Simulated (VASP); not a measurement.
Set up this calculation in VASP 6.6.1, as the native input.

| Item | Value |
| --- | --- |
| Task | single point |
| Functional | PBEsol |
| Potentials or basis | VASP PAW PBE potentials, release 64 (Mo_sv, Ru_pv) |
| Cutoff | 520 eV |
| k mesh | 18 × 18 × 4 |
| Occupations | gaussian, width 0.1 eV |
| Spin | no spin polarisation |
| Dipole correction | no |
| k mesh for the DOS | 27 × 27 × 6 |
| Occupations for the DOS | tetrahedron |
| Further INCAR settings | ALGO = Fast; EDIFF = 1e-07; NBANDS = 51 |

MoRu5:

```
CELL_PARAMETERS angstrom
2.73834 0.00000 0.00000
-1.36917 2.37147 0.00000
0.00000 0.00000 13.03453
ATOMIC_POSITIONS crystal
Mo 0.33333 0.66667 0.50000
Ru 0.66667 0.33333 0.00000
Ru 0.66667 0.33333 0.32874
Ru 0.66667 0.33333 0.67126
Ru 0.33333 0.66667 0.83674
Ru 0.33333 0.66667 0.16326
```

One way to write it, as run:

POSCAR

```
MoRu5
1.0
    2.7383420434      0.0000000000      0.0000000000
   -1.3691710217      2.3714737738      0.0000000000
    0.0000000000      0.0000000000     13.0345324126
Mo Ru
1 5
Direct
    0.3333333333      0.6666666667      0.5000000000
    0.6666666667      0.3333333333      0.0000000000
    0.6666666667      0.3333333333      0.3287426822
    0.6666666667      0.3333333333      0.6712573178
    0.3333333333      0.6666666667      0.8367374600
    0.3333333333      0.6666666667      0.1632625400
```

INCAR.step1

```
  PREC = Accurate
  ENCUT = 520
  EDIFF = 1E-7
  ISMEAR = 0
  SIGMA = 0.1
  LREAL = False
  LASPH = True
  NELM = 100
  ALGO = Fast
  ISIF = 2
  LWAVE = False
  LCHARG = True
  LMAXMIX = 4
  GGA = PS
  NBANDS = 51
```

KPOINTS.step1

```
regular mesh
0
Gamma
  18 18 4
```

INCAR.step2

```
  PREC = Accurate
  ENCUT = 520
  EDIFF = 1E-7
  ISMEAR = -5
  SIGMA = 0.1
  LREAL = False
  LASPH = True
  NELM = 100
  ALGO = Fast
  ISIF = 2
  LWAVE = False
  LCHARG = False
  LMAXMIX = 4
  GGA = PS
  LORBIT = 11
  NBANDS = 51
  NEDOS = 1001
  ICHARG = 11
```

KPOINTS.step2

```
regular mesh
0
Gamma
  27 27 6
```

Potentials or basis: VASP PAW PBE potentials, release 64 (Mo_sv, Ru_pv).

Launch:

```bash
$ cat potpaw_PBE.64/Mo_sv/POTCAR potpaw_PBE.64/Ru_pv/POTCAR > POTCAR
$ cp INCAR.step1 INCAR
$ cp KPOINTS.step1 KPOINTS
$ mpirun -np 1 vasp_std > vasp.out
$ cp INCAR.step2 INCAR
$ cp KPOINTS.step2 KPOINTS
$ mpirun -np 1 vasp_std > vasp.out
```

It gave:

* Valence electrons inside the program's atomic spheres: Mo 12.56; Ru 12.62, 12.64, 12.61 (each value once)

It took 35 min on 1 thread of Intel Xeon 8259CL, on a shared host, peak memory 0.94 GiB.
